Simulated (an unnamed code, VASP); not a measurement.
**One calculation of CaGe3N, two programs**

The input INCAR:

```
PREC     = Accurate       # precision mode
ENCUT    = 600            # plane-wave cutoff, eV
EDIFF    = 1E-6           # SCF threshold, eV
ISMEAR   = 0              # smearing method
SIGMA    = 0.1            # smearing width, eV
LREAL    = F              # projectors in reciprocal space
LASPH    = T              # aspherical terms in the spheres
NELM     = 80             # most SCF steps
ALGO     = Normal         # electronic algorithm
ISIF     = 3              # what is computed and relaxed
LWAVE    = F              # write WAVECAR
LCHARG   = F              # write CHGCAR
GGA      = PE             # functional
IBRION   = 2              # ionic algorithm
NSW      = 90             # ionic steps
EDIFFG   = -0.04          # ionic threshold
```

The input KPOINTS:

```
Automatic mesh
0
Gamma
  4 4 4
```

File POSCAR:

```
CaGe3N
1.0
    4.4081710800      0.0000000000      0.0000000000
    0.0000000000      4.4020166800      0.0000000000
   -0.0350984500      0.0000000000      4.4103801400
Ca Ge N
1 3 1
Direct
    0.4983771100      0.5000000000      0.5016102200
    0.0409082400      0.0000000000      0.5002214300
    0.0029758900      0.5000000000      0.9690034400
    0.5160099900      0.0000000000      0.0290563200
    0.0140307500      0.0000000000      0.0001086400
```

Input for the unnamed code:

```yaml
crystal:
  lattice:
    - [4.40817108, 0.0, 0.0]
    - [0.0, 4.40201668, 0.0]
    - [-0.03509845, 0.0, 4.41038014]
  atoms:
    - { symbol: Ca, position: [0.49837711, 0.5, 0.50161022] }
    - { symbol: Ge, position: [0.04090824, 0.0, 0.50022143] }
    - { symbol: Ge, position: [0.00297589, 0.5, 0.96900344] }
    - { symbol: Ge, position: [0.51600999, 0.0, 0.02905632] }
    - { symbol: "N", position: [0.01403075, 0.0, 0.00010864] }
basis:
  ecutwfc: 420
kpoints:
  mp_grid: { grid: [4, 4, 4] }
hamiltonian:
  xc: pbe
scf:
  occupations: { method: gaussian, width: 0.1 }
  lower_state_search: "off"
output:
  forces: true
  stress: true
  eigenvalues: true
relax:
  adjacent_minimum: "off"
  f_tol: 0.04
  max_steps: 70
  cell: { stress_tol: 0.4 }
```

Change from the starting cell: species swapped into the K3ClO type (Pm, No. 6).

Alike in both runs: task relaxation of cell and atoms; functional PBE; k mesh 4 × 4 × 4; occupations gaussian, width 0.1 eV; no spin polarisation.

```csv
,VASP,unnamed code
version,VASP 6.6.1,unnamed code
potentials or method,"VASP PAW PBE potentials, release 64 (Ca_sv, Ge_d, N)","scalar-relativistic, plane waves, PAW"
plane-wave cutoff (eV),600,420
valence electrons in the cell,57,57
```

|  | VASP | unnamed code | unnamed code less VASP |
| --- | --- | --- | --- |
| gap on the k mesh at the Fermi level, each at its own relaxed structure (eV) | none | none | - |
| relaxed volume (Å³/atom) | 17.97 | 20.24 | +2.271 |
| relaxed length of the cell vector where the two differ most in proportion (Å) | 3.410 | 3.929 | +0.5189 |

A gap of «none» marks a metal or a gap that the smearing closes. One of these differences is far larger than is usual between the two programs; its cause wasn't traced.

Time and hardware:

- unnamed code: 232 s of wall time on 1 thread of an Intel Xeon at 2.7 GHz, started by `dft run input.yaml --threads 1 --pin off --max-ram 2560MiB --backend cpu --events-out ev --progress --plain --runs-dir out`.

Each run was timed once on a shared host, so it is rough. The unnamed code's time covers its whole relaxation, of 31 steps. The unnamed code was a development build.
